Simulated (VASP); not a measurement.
# Sn (P6_3/mmc) in VASP: notebook

Sn is run at these levels: PBE; tasks: single point, relaxation of cell and atoms.

Program: VASP 6.6.1. These are calculated values, not measurements. Logs are shortened: lines on timing, memory, paths and dates and some standing lists are left out, and cuts for length are marked.

## (1) The cell of the first run

Symmetry: P6_3/mmc, No. 194, hexagonal system. The conventional cell has a = 2.521 Å, b = 2.521 Å, c = 8.222 Å, α = 90.00°, β = 90.00°, γ = 120.00°. Sn (site symmetry -3m) has 12 Sn at 2.52 Å within 3.3 Å. Within 3.3 Å of Sn (site symmetry -6m2) lie 12 Sn at 2.52 Å.

This isn't the form of Sn at room conditions, which is tetragonal (white tin).

## (2) Single point, PBE

Contents of INCAR:

```
SYSTEM = Sn
  ALGO = Normal
  EDIFF = 1E-6
  ENCUT = 520
  GGA = PE
  ISIF = 2
  ISMEAR = -1
  LASPH = .TRUE.
  LCHARG = .FALSE.
  LREAL = .FALSE.
  LWAVE = .FALSE.
  NBANDS = 36
  NELM = 60
  PREC = Accurate
  SIGMA = 0.1
```

Contents of KPOINTS:

```
k-points
0
G
  14 14 4
  0 0 0
```

Contents of POSCAR:

```
Sn
1.0
    2.5205714373      0.0000000000      0.0000000000
   -1.2602857187      2.1828788968      0.0000000000
    0.0000000000      0.0000000000      8.2217122761
Sn
4
Direct
    0.0000000000      0.0000000000      0.0000000000
    0.0000000000      0.0000000000      0.5000000000
    0.3333333333      0.6666666667      0.2500000000
    0.6666666667      0.3333333333      0.7500000000
```

Potentials or basis: VASP PAW PBE potentials, release 64 (Sn_d).

Launch:

```bash
$ cat potpaw_PBE.64/Sn_d/POTCAR > POTCAR
$ mpirun -np 1 vasp_std > vasp.out
```

OUTCAR:

```text
SYSTEM = Sn
   EDIFF = 1E-6
   ENCUT = 520
   GGA = PE
   ISIF = 2
   ISMEAR = -1
   LASPH = .TRUE.
   LREAL = .FALSE.
   NELM = 60
   PREC = Accurate

 ion  position               nearest neighbor table
   1  0.000  0.000  0.000-   3 2.52   4 2.52   4 2.52   3 2.52   4 2.52   3 2.52   3 3.56   4 3.56
                             3 3.56   4 3.56   3 3.56   4 3.56
   2  0.000  0.000  0.500-   3 2.52   4 2.52   4 2.52   3 2.52   4 2.52   3 2.52   3 3.56   4 3.56
                             3 3.56   4 3.56   3 3.56   4 3.56
   3  0.333  0.667  0.250-   1 2.52   2 2.52   1 2.52   2 2.52   1 2.52   2 2.52   1 3.56   2 3.56
                             1 3.56   2 3.56   1 3.56   2 3.56
   4  0.667  0.333  0.750-   1 2.52   2 2.52   1 2.52   2 2.52   1 2.52   2 2.52   1 3.56   2 3.56
                             1 3.56   2 3.56   1 3.56   2 3.56

  LATTYP: Found a hexagonal cell.
 ALAT       =     2.5205714373
 C/A-ratio  =     3.2618445780

  Lattice vectors:

 A1 = (   2.5205714373,   0.0000000000,   0.0000000000)
 A2 = (  -1.2602857187,   2.1828788968,   0.0000000000)
 A3 = (   0.0000000000,   0.0000000000,   8.2217122761)

Analysis of symmetry for initial positions (statically):
=====================================================================
 Subroutine PRICEL returns:
 Original cell was already a primitive cell.

 Routine SETGRP: Setting up the symmetry group for a
 hexagonal supercell.

 Subroutine GETGRP returns: Found 24 space group operations
 (whereof 12 operations were pure point group operations)
 out of a pool of 24 trial point group operations.

The static configuration has the point symmetry D_3d.
 The point group associated with its full space group is D_6h.

Analysis of symmetry for dynamics (positions and initial velocities):
=====================================================================
 Subroutine PRICEL returns:
 Original cell was already a primitive cell.

 Routine SETGRP: Setting up the symmetry group for a
 hexagonal supercell.

 Subroutine GETGRP returns: Found 24 space group operations
 (whereof 12 operations were pure point group operations)
 out of a pool of 24 trial point group operations.

The dynamic configuration has the point symmetry D_3d.
 The point group associated with its full space group is D_6h.

 Subroutine INISYM returns: Found 24 space group operations
 (whereof 12 operations are pure point group operations),
 and found     1 'primitive' translations

----------------------------------------------------------------------------------------

                                     Primitive cell

  volume of cell :      45.2367

[... 91 lines left out ...]
   NELM   =     60;   NELMIN=  2; NELMDL= -5     # of ELM steps
   EDIFF  = 0.1E-05   stopping-criterion for ELM
   LREAL  =      F    real-space projection
   EDIFFG = 0.1E-04   stopping-criterion for IOM
   NSW    =      0    number of steps for IOM
   IBRION =     -1    ionic relax: 0-MD 1-quasi-New 2-CG
   NFREE  =      0    steps in history (QN), initial steepest desc. (CG)
   ISIF   =      2    stress and relaxation
   ISYM   =      2    0-nonsym 1-usesym 2-fastsym
   POTIM  = 0.5000    time-step for ionic-motion
   TEBEG  =    0.0;   TEEND  =   0.0 temperature during run
   PSTRESS=    0.0 pullay stress
   NELECT =      56.0000    total number of electrons
   NUPDOWN=      -1.0000    fix difference up-down
   EMIN   =  10.00;   EMAX   =-10.00  energy-range for DOS
   EFERMI =   0.00;   METHOD = LEGACY
   ISMEAR =    -1;   SIGMA  =   0.10  broadening in eV -4-tet -1-fermi 0-gaus
   EFERMI_NEDOS =   21; number of points for ismear=-14 and -15
   IALGO  =     38    algorithm
   IMIX   =      4    mixing-type and parameters
     AMIX     =   0.40;   BMIX     =  1.00
     AMIX_MAG =   1.60;   BMIX_MAG =  1.00
  volume/ion in A,a.u.               =      11.31        76.32
  Fermi-wavevector in a.u.,A,eV,Ry     =   1.757818  3.321794 42.040962  3.089924
  Thomas-Fermi vector in A             =   2.827098
   LORBIT       =      0    0 simple, 1 ext, 2 COOP (PROOUT), +10 PAW based schemes
   GGA     = PE    functional components
   LHFCALC =     F    Hartree Fock is set to
   AEXX    =    0.0000 exact exchange contribution
   IVDW    =     0    specifies the selected vdW correction
   LEPSILON=     F    determine dielectric tensor
   LRPA    =     F    only Hartree local field effects (RPA)
 non-spin polarized calculation
  energy-cutoff  :      520.00
  volume of cell :       45.24
 maximum number of plane-waves:      1242
 NGX is ok and might be reduce to    20

 number of electron      55.9999998 magnetization

 Free energy of the ion-electron system (eV)
  ---------------------------------------------------
  ext. energy  EPLUGINS =         0.00000000
  ---------------------------------------------------
  free energy    TOTEN  =        17.13204701 eV

  energy without entropy =       17.17898203  energy(sigma->0) =       17.15551452

 E-fermi :  25.4143     XC(G=0): -15.2454

 val. band max:       25.4111802247   @ k =   0.3571   0.1429   0.2500
 cond. band min:      25.4153776021   @ k =   0.3571   0.2857   0.0000
 fundamental gap:      0.0041973774
 Fermi energy:        25.4142533928

 k-point     1 :       0.0000    0.0000    0.0000
  band No.  band energies     occupation
      1      -0.1159      2.00000
      2       0.3223      2.00000
      3       0.3369      2.00000
      4       0.6588      2.00000
      5       0.6588      2.00000
      6       0.6750      2.00000
[... 925 lines left out ...]
     35      28.2558      0.00000
     36      34.6864      0.00000

 [... further k-points ...]
[... 5 lines left out ...]
  --------------------------------------------------------------------------------------
  -------------------------------------------------------------------------------------
  Total      104.7754534    104.7754534    104.7561240     -0.0000000      0.0000000      0.0000000
  in kB     3710.8995968   3710.8995970   3710.2149929     -0.0000001      0.0000000      0.0000000
  external PRESSURE =    3710.6713956 kB  Pullay stress =       0.0000000 kB

 VOLUME and BASIS-vectors are now :
 -----------------------------------------------------------------------------
  energy-cutoff  :      520.00
  volume of cell :       45.24
      direct lattice vectors                 reciprocal lattice vectors
     2.520571437  0.000000000  0.000000000     0.396735433  0.229055309  0.000000000
    -1.260285719  2.182878897  0.000000000     0.000000000  0.458110618  0.000000000
     0.000000000  0.000000000  8.221712276     0.000000000  0.000000000  0.121629165

 POSITION                                       TOTAL-FORCE (eV/Angst)
 -----------------------------------------------------------------------------------
      0.00000      0.00000      0.00000        -0.000000      0.000000     -0.000000
      0.00000      0.00000      4.11086        -0.000000      0.000000     -0.000000
     -0.00000      1.45525      2.05543         0.000000     -0.000000     -0.000000
      1.26029      0.72763      6.16628        -0.000000      0.000000      0.000000
 -----------------------------------------------------------------------------------
    total drift:                                0.000000     -0.000000      0.000000

  FREE ENERGIE OF THE ION-ELECTRON SYSTEM (eV)
  ---------------------------------------------------
  free  energy   TOTEN  =        17.1320470134 eV

  energy  without entropy=       17.1789820331  energy(sigma->0) =       17.15551452
```

OSZICAR:

```text
N       E                     dE             d eps       ncg     rms          rms(c)
DAV:   1     0.557655845736E+03    0.55766E+03   -0.25748E+04  5948   0.315E+03
DAV:   2     0.853495391920E+02   -0.47231E+03   -0.46238E+03  5192   0.597E+02
DAV:   3     0.185707927030E+02   -0.66779E+02   -0.65483E+02  5456   0.203E+02
DAV:   4     0.156403666172E+02   -0.29304E+01   -0.28843E+01  5912   0.472E+01
DAV:   5     0.155635052856E+02   -0.76861E-01   -0.76781E-01  7644   0.678E+00    0.141E+01
DAV:   6     0.165423644975E+02    0.97886E+00   -0.12610E-01  7556   0.631E+00    0.808E+00
DAV:   7     0.171282850069E+02    0.58592E+00   -0.18640E-01  7576   0.627E+00    0.215E-01
DAV:   8     0.171311118138E+02    0.28268E-02   -0.19620E-02  6804   0.161E+00    0.243E-01
DAV:   9     0.171318175976E+02    0.70578E-03   -0.11822E-03  7880   0.293E-01    0.688E-02
DAV:  10     0.171319884059E+02    0.17081E-03   -0.42958E-05  6728   0.817E-02    0.920E-03
DAV:  11     0.171320439983E+02    0.55592E-04   -0.16659E-05  7024   0.605E-02    0.146E-02
DAV:  12     0.171320463003E+02    0.23020E-05   -0.14692E-06  4140   0.121E-02    0.889E-03
DAV:  13     0.171320470134E+02    0.71310E-06   -0.18631E-07  3288   0.554E-03
   1 F= 0.17132047E+02 E0= 0.17155515E+02  d E =-.469350E-01
```

Wall time 1.7 min (1 thread of Oxide Virtual Turin-like, shared host); peak memory 0.18 GiB.

What came out:

```yaml
Free_energy: 17.1320 eV
Pressure: 371.1 GPa
Band_gap_on_the_k_mesh: zero (bands 28 and 29 overlap by 12.23 eV)
```

Caveat: the cell stands under pressure; spin-orbit coupling is left out, which moves the levels of the heavy elements.

## (3) Relaxation of cell and atoms, PBE, target pressure 370 GPa, at which the enthalpy is minimised

Contents of INCAR:

```
PREC = Accurate ; ENCUT = 600
EDIFF = 1E-6 ; ISMEAR = -1
SIGMA = 0.1 ; LREAL = F
LASPH = T ; NELM = 60
ALGO = Normal ; ISIF = 3
LWAVE = F ; LCHARG = F
GGA = PE ; IBRION = 2
NSW = 60 ; EDIFFG = -0.005
PSTRESS = 3700.0
```

Contents of KPOINTS:

```
regular mesh
0
Gamma
  17 17 10
```

Contents of POSCAR:

```
Sn
1.0
    2.5247572110      0.0000000000      0.0000000000
   -1.2623786055      2.1865038831      0.0000000000
    0.0000000000      0.0000000000      4.0901066818
Sn
2
Direct
    0.3333333333      0.6666666667      0.2500000000
    0.6666666667      0.3333333333      0.7500000000
```

Potentials or basis: VASP PAW PBE potentials, release 64 (Sn_d).

Launch:

```bash
$ cat potpaw_PBE.64/Sn_d/POTCAR > POTCAR
$ mpirun -np 1 vasp_std > vasp.out
```

It took 3.1 min on 1 thread of Oxide Virtual Turin-like, shared host; peak memory 0.18 GiB.

It converged, with:

* Free energy: 8.3893 eV
* Relaxed volume: 11.29 Å³/atom
* Relaxed cell: a = 2.525 Å, b = 2.525 Å, c = 4.091 Å, α = 90.00°, β = 90.00°, γ = 120.00°
* Space group after relaxing (to 0.1 Å): P6_3/mmc (No. 194)
* Energy change on relaxing (the run minimises the enthalpy): -7.0 meV/atom
* Ionic steps: 5
* Pressure after relaxing: 370.0 GPa
* Band gap on the k mesh: zero (bands 14 and 15 overlap by 12.98 eV)

Step by step:
```tsv
step	energy change (eV)	largest force (eV/Å)	pressure (GPa)	volume (Å³)
1	0.0000	0.0000	370.20	22.58
2	-0.1053	0.0000	367.40	22.62
3	-0.0100	0.0000	370.22	22.58
4	-0.0177	0.0000	369.78	22.59
5	-0.0140	0.0000	369.96	22.59
```

Final structure:
```
CELL_PARAMETERS angstrom
2.52494 0.00000 0.00000
-1.26247 2.18666 0.00000
0.00000 0.00000 4.09061
ATOMIC_POSITIONS crystal
Sn 0.33333 0.66667 0.25000
Sn 0.66667 0.33333 0.75000
```

Levels at points of the mesh, in eV from the Fermi level:
```csv
k point,band 11,band 12,band 13,band 14,band 15,band 16,band 17,band 18
"(0.00, 0.00, 0.00)",-21.77,-12.01,-8.65,8.30,10.65,10.72,11.27,11.27
"(0.00, 0.00, 0.50)",-18.97,-18.97,2.15,2.15,8.66,8.66,12.38,12.38
```

Caveat: the cell is relaxed towards a set pressure, so the run minimises the enthalpy, not the energy; spin-orbit coupling is left out, which moves the levels of the heavy elements.

The gap in the log of VASP goes by the Fermi energy; the results here count the filled bands.